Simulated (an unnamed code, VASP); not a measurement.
## OsRh in VASP and in the unnamed code

```
Os Rh
1.0
     1.31969    0.76192    4.20346
    -1.31969    0.76192    4.20346
     0.00000   -1.52385    4.20346
Os Rh
1 1
Direct
  0.00000 0.00000 0.00000
  0.50000 0.50000 0.50000
```

Alike in both runs: task relaxation of cell and atoms; functional PBE; k mesh 6 × 6 × 6; occupations gaussian, width 0.1 eV; no spin polarisation.

|  | VASP | unnamed code |
| --- | --- | --- |
| version | VASP 6.6.1 | unnamed code |
| potentials or method | VASP PAW PBE potentials, release 64 (Os, Rh_pv) | scalar-relativistic, plane waves, PAW |
| plane-wave cutoff (eV) | 600 | 420 |
| valence electrons in the cell | 23 | 33 |

```csv
,VASP,unnamed code,unnamed code less VASP
"gap on the k mesh at the Fermi level, each at its own relaxed structure (eV)",none,none,-
relaxed volume (Å³/atom),14.17,14.17,+0.004
relaxed length of the cell vector where the two differ most in proportion (Å),4.712,4.713,+0.0002
```

A gap of «none» marks a metal or a gap that the smearing closes. VASP's potentials hold 23 valence electrons a cell and the unnamed code's 33, so a difference there can come from the potentials and not from the codes.

The k mesh is coarse, so the values compare programs but aren't converged. Spin-orbit coupling is off throughout.

Cost of the runs:

- unnamed code: 3.3 s of wall time on 1 thread of an Intel Xeon 6975P-C (Granite Rapids), started by `dft run input.yaml --threads 1 --pin off --max-ram 2560MiB --backend cpu --events-out ev --progress --plain --runs-dir out`.

Each time is that of a single run on a host shared with other jobs, which can slow it. The unnamed code's time covers its whole relaxation, of 5 steps. The unnamed code was a development build.
